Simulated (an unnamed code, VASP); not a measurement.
**Two plane-wave programs on Ge**

```xyz
2
Lattice="0.0000 2.8808 2.8808 2.8808 0.0000 2.8808 2.8808 2.8808 0.0000" Properties=species:S:1:pos:R:3 pbc="T T T"
Ge    0.0000    0.0000    0.0000
Ge    1.4404    1.4404    1.4404
```

Alike in both runs: functional PBE; k mesh 12 × 12 × 12; occupations gaussian, width 0.1 eV; no spin polarisation.

The unnamed code relaxed the structure, and its values are those at the end. VASP's run is a single point on that final structure, the one shown.

|  | VASP | unnamed code |
| --- | --- | --- |
| version | VASP 6.6.1 | unnamed code |
| potentials or method | VASP PAW PBE potentials, release 64 (Ge_d) | scalar-relativistic, plane waves, PAW |
| plane-wave cutoff (eV) | 500 | 420 |
| valence electrons in the cell | 28 | 28 |

|  | VASP | unnamed code | unnamed code less VASP |
| --- | --- | --- | --- |
| gap on the k mesh at the Fermi level (eV) | none | none | - |
| pressure (GPa) | -0.1 | 0.0 | +0.12 |

A gap of «none» marks a metal or a gap that the smearing closes.

How long it took:

- unnamed code: 3.3 s of wall time on 8 threads of an Intel Xeon 6975P-C (Granite Rapids), started by `dft run input.yaml --threads 8 --pin off --max-ram 20480MiB --backend cpu --events-out ev --progress --plain --runs-dir out`.

Each run was timed once on a host shared with other jobs, which can slow it. The unnamed code's time covers its whole relaxation, of 5 steps. The unnamed code was a development build. These times show the scale of the cost.
